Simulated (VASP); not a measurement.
# WS2 (R3m) in VASP: single point with PBE-based screened hybrid with 40 % exact exchange

Aim: the single point of WS2 with PBE-based screened hybrid with 40 % exact exchange.

Everything below comes from runs of VASP 6.6.1. Logs are shortened: lines on timing, memory, paths and dates and some standing lists are left out, and cuts for length are marked.

**1. The cell of the first run**

It takes space group R3m (No. 160, trigonal). Conventional cell: a = 3.172 Å, b = 3.172 Å, c = 18.712 Å, α = 90.00°, β = 90.00°, γ = 120.00°. W (site symmetry 3m) has 6 S at 2.41 Å and 6 W at 3.17 Å within 3.2 Å. S (site symmetry 3m) has 3 W at 2.41 Å and 7 S at 3.12 to 3.17 Å within 3.2 Å. S (site symmetry 3m) has 3 W at 2.41 Å and 7 S at 3.12 to 3.17 Å within 3.2 Å.

**2. Single point, PBE-based screened hybrid with 40 % exact exchange**

File POSCAR:

```
WS2
1.0
    1.5858866948      0.9156121101      6.2374697496
   -1.5858866948      0.9156121101      6.2374697496
    0.0000000000     -1.8312242203      6.2374697496
W S
1 2
Direct
   -0.0000115685     -0.0000115685     -0.0000115685
    0.4167981689      0.4167981689      0.4167981689
    0.2498800663      0.2498800663      0.2498800663
```

File INCAR.step1:

```
SYSTEM = WS2
PREC     = Accurate       ! precision mode
ENCUT    = 450            ! plane-wave cutoff, eV
EDIFF    = 1E-5           ! SCF threshold, eV
ISMEAR   = 0              ! smearing method
SIGMA    = 0.01           ! smearing width, eV
LREAL    = .False.        ! projectors in reciprocal space
LASPH    = .True.         ! aspherical terms in the spheres
NELM     = 120            ! most SCF steps
ALGO     = Normal         ! electronic algorithm
ISIF     = 2              ! what is computed and relaxed
LWAVE    = .True.         ! write WAVECAR
GGA      = PE             ! functional
NBANDS   = 20             ! bands
GGA_COMPAT= .False.      
KPAR     = 8
```

File INCAR.step2:

```
SYSTEM = WS2
PREC     = Accurate       ! precision mode
ENCUT    = 450            ! plane-wave cutoff, eV
EDIFF    = 1E-6           ! SCF threshold, eV
ISMEAR   = 0              ! smearing method
SIGMA    = 0.01           ! smearing width, eV
LREAL    = .False.        ! projectors in reciprocal space
LASPH    = .True.         ! aspherical terms in the spheres
NELM     = 120            ! most SCF steps
ALGO     = Normal         ! electronic algorithm
ISIF     = 2              ! what is computed and relaxed
LWAVE    = .False.        ! write WAVECAR
LCHARG   = .True.         ! write CHGCAR
GGA      = PE             ! functional
LHFCALC  = .True.         ! exact exchange
AEXX     = 0.4            ! exact-exchange fraction
HFSCREEN = 0.1            ! screening, 1/A
PRECFOCK = Normal       
LVHAR    = .True.       
ISTART   = 1            
NBANDS   = 20             ! bands
GGA_COMPAT= .False.      
KPAR     = 8
```

File KPOINTS:

```
regular mesh
0
Gamma
  4 4 4
  0 0 0
```

Potentials or basis: VASP PAW PBE potentials, release 64 (W_sv, S).

On the command line:

```console
> cat potpaw_PBE.64/W_sv/POTCAR potpaw_PBE.64/S/POTCAR > POTCAR
> cp INCAR.step1 INCAR
> mpirun -np 8 vasp_std > vasp.out
> cp INCAR.step2 INCAR
> mpirun -np 8 vasp_std > vasp.out
```

OUTCAR:

```text
SYSTEM = WS2
   PREC = Accurate
   ENCUT = 450
   EDIFF = 1E-6
   ISMEAR = 0
   LREAL = .False.
   LASPH = .True.
   NELM = 120
   ISIF = 2
   GGA = PE
   LHFCALC = .True.
   AEXX = 0.4
   HFSCREEN = 0.1
   PRECFOCK = Normal
   ISTART = 1

 ion  position               nearest neighbor table
   1  1.000  1.000  1.000-   3 2.41   3 2.41   3 2.41   2 2.41   2 2.41   2 2.41
   2  0.417  0.417  0.417-   1 2.41   1 2.41   1 2.41
   3  0.250  0.250  0.250-   1 2.41   1 2.41   1 2.41

  LATTYP: Found a trigonal (rhomboedric) cell.
 ALAT       =     6.5007238845
 COS(alpha) =     0.8809715257

  Lattice vectors:

 A1 = (   1.5858866948,   0.9156121101,   6.2374697496)
 A2 = (  -1.5858866948,   0.9156121101,   6.2374697496)
 A3 = (   0.0000000000,  -1.8312242203,   6.2374697496)

Analysis of symmetry for initial positions (statically):
=====================================================================
 Subroutine PRICEL returns:
 Original cell was already a primitive cell.

 Routine SETGRP: Setting up the symmetry group for a
 trigonal (rhombohedral) supercell.

 Subroutine GETGRP returns: Found  6 space group operations
 (whereof  6 operations were pure point group operations)
 out of a pool of 12 trial point group operations.

The static configuration has the point symmetry C_3v.

Analysis of symmetry for dynamics (positions and initial velocities):
=====================================================================
 Subroutine PRICEL returns:
 Original cell was already a primitive cell.

 Routine SETGRP: Setting up the symmetry group for a
 trigonal (rhombohedral) supercell.

 Subroutine GETGRP returns: Found  6 space group operations
 (whereof  6 operations were pure point group operations)
 out of a pool of 12 trial point group operations.

The dynamic configuration has the point symmetry C_3v.

 Subroutine INISYM returns: Found  6 space group operations
 (whereof  6 operations are pure point group operations),
 and found     1 'primitive' translations

----------------------------------------------------------------------------------------

                                     Primitive cell

  volume of cell :      54.3430

  direct lattice vectors                    reciprocal lattice vectors
     1.585886695  0.915612110  6.237469750     0.315281036  0.182027591  0.053440473
    -1.585886695  0.915612110  6.237469750    -0.315281036  0.182027591  0.053440473
     0.000000000 -1.831224220  6.237469750     0.000000000 -0.364055182  0.053440473

  length of vectors
     6.500723884  6.500723884  6.500723884     0.367956600  0.367956600  0.367956600

  position of ions in fractional coordinates (direct lattice)
     0.999988432  0.999988432  0.999988432
     0.416798169  0.416798169  0.416798169
     0.249880066  0.249880066  0.249880066

  ion indices of the primitive-cell ions
   primitive index   ion index
                 1           1
                 2           2
                 3           3

----------------------------------------------------------------------------------------

 KPOINTS: regular mesh

Automatic generation of k-mesh.
 Grid dimensions read from file:
 generate k-points for:    4    4    4

 Generating k-lattice:

  Cartesian coordinates                     Fractional coordinates (reciprocal lattice)
     0.078820259  0.045506898  0.013360118     0.250000000 -0.000000000  0.000000000
    -0.078820259  0.045506898  0.013360118    -0.000000000  0.250000000  0.000000000
     0.000000000 -0.091013795  0.013360118     0.000000000  0.000000000  0.250000000

  Length of vectors
     0.091989150  0.091989150  0.091989150

  Shift w.r.t. Gamma in fractional coordinates (k-lattice)
     0.000000000  0.000000000  0.000000000

 Subroutine IBZKPT returns following result:
 ===========================================

 Found     13 irreducible k-points:

 Following reciprocal coordinates:
            Coordinates               Weight
  0.000000  0.000000  0.000000      1.000000
  0.250000 -0.000000 -0.000000      6.000000
  0.500000 -0.000000 -0.000000      3.000000
  0.250000  0.250000 -0.000000      6.000000
  0.500000  0.250000 -0.000000     12.000000
 -0.250000  0.250000  0.000000      6.000000
  0.500000  0.500000 -0.000000      3.000000
  0.250000  0.250000  0.250000      2.000000
  0.500000  0.250000  0.250000      6.000000
 -0.250000  0.250000  0.250000      6.000000
  0.500000  0.500000  0.250000      6.000000
 -0.250000  0.500000  0.250000      6.000000
  0.500000  0.500000  0.500000      1.000000
   k-points           NKPTS =     13   k-points in BZ     NKDIM =     64   number of bands    NBANDS=     20
   number of dos      NEDOS =    301   number of ions     NIONS =      3
   total plane-waves  NPLWV = 110592
   dimension x,y,z NGX =    48 NGY =   48 NGZ =   48
   dimension x,y,z NGXF=    96 NGYF=   96 NGZF=   96
   ions per type =               1   2
   NGX,Y,Z   is equivalent  to a cutoff of  12.28, 12.28, 12.28 a.u.
   NGXF,Y,Z  is equivalent  to a cutoff of  24.55, 24.55, 24.55 a.u.
 SYSTEM =  WS2
   PREC   = accura    normal or accurate (medium, high low for compatibility)
   ISTART =      1    job   : 0-new  1-cont  2-samecut
   ICHARG =      0    charge: 1-file 2-atom 10-const
   ISPIN  =      1    spin polarized calculation?
   LNONCOLLINEAR =      F non collinear calculations
   LSORBIT =      F    spin-orbit coupling
   LASPH  =      T    aspherical Exc in radial PAW
   ENCUT  =  450.0 eV  33.07 Ry    5.75 a.u.  11.24 11.24 11.24*2*pi/ulx,y,z
   NELM   =    120;   NELMIN=  2; NELMDL=  0     # of ELM steps
   EDIFF  = 0.1E-05   stopping-criterion for ELM
   LREAL  =      F    real-space projection
   EDIFFG = 0.1E-04   stopping-criterion for IOM
   NSW    =      0    number of steps for IOM
   IBRION =     -1    ionic relax: 0-MD 1-quasi-New 2-CG
   NFREE  =      0    steps in history (QN), initial steepest desc. (CG)
   ISIF   =      2    stress and relaxation
   ISYM   =      3    0-nonsym 1-usesym 2-fastsym
   POTIM  = 0.5000    time-step for ionic-motion
   TEBEG  =    0.0;   TEEND  =   0.0 temperature during run
   PSTRESS=    0.0 pullay stress
   NELECT =      26.0000    total number of electrons
   NUPDOWN=      -1.0000    fix difference up-down
   EMIN   =  10.00;   EMAX   =-10.00  energy-range for DOS
   EFERMI =   0.00;   METHOD = LEGACY
   ISMEAR =     0;   SIGMA  =   0.01  broadening in eV -4-tet -1-fermi 0-gaus
   EFERMI_NEDOS =   21; number of points for ismear=-14 and -15
   IALGO  =     38    algorithm
   IMIX   =      1    mixing-type and parameters
     AMIX     =   0.40;   BMIX     =  1.00
     AMIX_MAG =   1.60;   BMIX_MAG =  1.00
  volume/ion in A,a.u.               =      18.11       122.24
  Fermi-wavevector in a.u.,A,eV,Ry     =   1.280417  2.419638 22.306318  1.639468
  Thomas-Fermi vector in A             =   2.412846
   LORBIT       =      0    0 simple, 1 ext, 2 COOP (PROOUT), +10 PAW based schemes
   GGA     = PE    functional components
   LHFCALC =     T    Hartree Fock is set to
   PRECFOCK=normal    Normal, Fast or Accurate (Low or Medium for compatibility)
   ENCUT4O =  -1.0   cutoff for four orbital integrals eV
   NKREDX  =     1    reduce k-point grid by
   NKREDY  =     1    reduce k-point grid by
   NKREDZ  =     1    reduce k-point grid by
   AEXX    =    0.4000 exact exchange contribution
   HFSCREEN=    0.1000 screening length (either q_TF or 0.3 A-1)
   HFSCREENC=   0.1000 screening length for correlation (either q_TF or 0.3 A-1)
   ENCUTFOCK=  -1.0 apply spherical cutoff to Coloumb kernel
   IVDW    =     0    specifies the selected vdW correction
   LEPSILON=     F    determine dielectric tensor
   LRPA    =     F    only Hartree local field effects (RPA)
 non-spin polarized calculation
 Gauss-broadening in eV      SIGMA  =   0.01
  energy-cutoff  :      450.00
  volume of cell :       54.34
 maximum number of plane-waves:      1204
 NGX is ok and might be reduce to    48

 number of electron      26.0000002 magnetization

 Free energy of the ion-electron system (eV)
  ---------------------------------------------------
  ext. energy  EPLUGINS =         0.00000000
  ---------------------------------------------------
  free energy    TOTEN  =       -32.77459580 eV

  energy without entropy =      -32.77459580  energy(sigma->0) =      -32.77459580

 E-fermi :   6.5333     XC(G=0):  -7.4650

 val. band max:        6.3616818792   @ k =   0.5000   0.5000   0.5000
 cond. band min:       9.2457998083   @ k =   0.2500  -0.0000  -0.0000
 fundamental gap:      2.8841179291
 Fermi energy:         6.5333016428

 k-point     1 :       0.0000    0.0000    0.0000
  band No.  band energies     occupation
      1     -74.8124      2.00000
      2     -36.7220      2.00000
      3     -36.4967      2.00000
      4     -36.4967      2.00000
      5     -12.0099      2.00000
      6      -9.7671      2.00000
[... 12 lines left out ...]
     19      16.2558      0.00000
     20      16.6565      0.00000

 k-point     2 :       0.2500   -0.0000   -0.0000
  band No.  band energies     occupation
      1     -74.7993      2.00000
      2     -36.7396      2.00000
      3     -36.6788      2.00000
      4     -36.5535      2.00000
      5     -10.9016      2.00000
      6      -9.4497      2.00000
[... 12 lines left out ...]
     19      16.6482      0.00000
     20      17.2373      0.00000

 k-point     3 :       0.5000   -0.0000   -0.0000
  band No.  band energies     occupation
      1     -74.7862      2.00000
      2     -36.9767      2.00000
      3     -36.6342      2.00000
      4     -36.6110      2.00000
      5      -9.4381      2.00000
      6      -9.0634      2.00000
[... 12 lines left out ...]
     19      14.9398      0.00000
     20      15.7949      0.00000

 k-point     4 :       0.2500    0.2500   -0.0000
  band No.  band energies     occupation
      1     -74.7993      2.00000
      2     -36.7397      2.00000
      3     -36.6788      2.00000
      4     -36.5535      2.00000
      5     -10.8660      2.00000
      6      -9.5082      2.00000
[... 176 lines left out ...]
 k-point    12 :      -0.2500    0.5000    0.2500
  band No.  band energies     occupation
      1     -74.7862      2.00000
      2     -36.8862      2.00000
      3     -36.7013      2.00000
      4     -36.6351      2.00000
      5      -9.3618      2.00000
      6      -9.1583      2.00000
[... 12 lines left out ...]
     19      15.5622      0.00000
     20      17.2041      0.00000

 k-point    13 :       0.5000    0.5000    0.5000
  band No.  band energies     occupation
      1     -74.8124      2.00000
      2     -36.7219      2.00000
      3     -36.4967      2.00000
      4     -36.4967      2.00000
      5     -11.7847      2.00000
      6     -10.2004      2.00000
[... 12 lines left out ...]
     19      16.7438      0.00000
     20      18.0657      0.00000

------------------------ aborting loop because EDIFF is reached ----------------------------------------

  FORCE on cell =-STRESS in cart. coord.  units (eV):
  Direction    XX          YY          ZZ          XY          YZ          ZX
  --------------------------------------------------------------------------------------
  -------------------------------------------------------------------------------------
  Total       -1.9806210     -1.9806210     -1.6397843      0.0000000      0.0000000      0.0000000
  in kB      -58.3940466    -58.3940466    -48.3452612      0.0000000      0.0000000      0.0000000
  external PRESSURE =     -55.0444515 kB  Pullay stress =       0.0000000 kB

 VOLUME and BASIS-vectors are now :
 -----------------------------------------------------------------------------
  energy-cutoff  :      450.00
  volume of cell :       54.34
      direct lattice vectors                 reciprocal lattice vectors
     1.585886695  0.915612110  6.237469750     0.315281036  0.182027591  0.053440473
    -1.585886695  0.915612110  6.237469750    -0.315281036  0.182027591  0.053440473
     0.000000000 -1.831224220  6.237469750     0.000000000 -0.364055182  0.053440473

 POSITION                                       TOTAL-FORCE (eV/Angst)
 -----------------------------------------------------------------------------------
      0.00000     -0.00000     18.71219         0.000000     -0.000000      0.000310
      0.00000     -0.00000      7.79930         0.000000      0.000000     -0.768984
      0.00000     -0.00000      4.67586         0.000000     -0.000000      0.768674
 -----------------------------------------------------------------------------------
    total drift:                               -0.000034      0.000018     -0.000038

  FREE ENERGIE OF THE ION-ELECTRON SYSTEM (eV)
  ---------------------------------------------------
  free  energy   TOTEN  =       -32.7745957994 eV

  energy  without entropy=      -32.7745957994  energy(sigma->0) =      -32.77459580
```

Run time: 11 min. Hardware: 8 MPI ranks of Intel Xeon Platinum 8488C (Sapphire Rapids), shared host; peak memory 0.43 GiB.

What came out:

```
Free energy            : -32.7746 eV
Pressure               : -5.5 GPa
Largest force          : 0.769 eV/Å
Band gap on the k mesh : 2.88 eV (least direct gap 3.98 eV)
```

Forces on the atoms (eV/Å):
```
W    0.000  0.000  0.000
S    0.000  0.000 -0.769
S    0.000  0.000  0.769
```

Stress tensor (GPa, compression positive):
```
-5.84  0.00  0.00
 0.00 -5.84  0.00
 0.00  0.00 -4.83
```

Levels at points of the mesh, in eV from the valence-band top:
```tsv
k point	band 11	band 12	band 13	band 14	band 15	band 16
(0.00, 0.00, 0.00)	-2.73	-2.12	-1.30	3.92	3.92	4.16
(0.50, 0.00, 0.00)	-3.24	-2.34	-2.08	3.96	4.29	5.51
(0.50, 0.50, 0.00)	-3.86	-2.52	-1.93	3.92	4.46	5.05
(0.50, 0.50, 0.50)	-2.69	-2.69	0.00	3.98	3.98	4.05
```

Caveat: the k points lie up to 0.58 Å⁻¹ apart; the PAW data sets were made with another functional, which shifts forces and pressure a little; spin-orbit coupling is left out, which moves the levels of the heavy elements.
